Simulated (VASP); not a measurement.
A run of VASP 6.6.1 is set up as follows.

The input INCAR:

```
SYSTEM = Cr
PREC = Accurate
ENCUT = 500
EDIFF = 1E-6
ISMEAR = 0
SIGMA = 0.1
LREAL = .False.
LASPH = .True.
NELM = 120
ALGO = Normal
ISIF = 2
LWAVE = .False.
LCHARG = .False.
GGA = PS
NBANDS = 12
GGA_COMPAT = .False.
```

Contents of KPOINTS:

```
regular mesh
0
Gamma
  8 8 8
  0 0 0
```

File POSCAR:

```
Cr
1.0
   -1.4000000000      1.4000000000      1.4000000000
    1.4000000000     -1.4000000000      1.4000000000
    1.4000000000      1.4000000000     -1.4000000000
Cr
1
Direct
    0.0000000000      0.0000000000      0.0000000000
```

Potentials or basis: VASP PAW PBE potentials, release 64 (Cr_pv).

Run with:

```console
$ cat potpaw_PBE.64/Cr_pv/POTCAR > POTCAR
$ mpirun -np 1 vasp_std > vasp.out
```

(1) Predict the band gap on the k mesh.

(2) What does it give for the pressure?

Results:

(1) zero (bands 6 and 7 overlap by 3.62 eV).

(2) 4.7 GPa.

Caveat: the k points lie up to 0.40 Å⁻¹ apart, too coarse for converged energies and pressures of a metal; an empty level that is flat over the whole mesh can mark a ghost state of the potentials, or a narrow d or f band; the PAW data sets were made with another functional, which shifts forces and pressure a little; the run has no spin polarisation.

Timing: the PBEsol single point behind this needed 6.2 s of wall time on one MPI rank of Intel Xeon 8481C. The machine was shared with other jobs, which can slow a run.
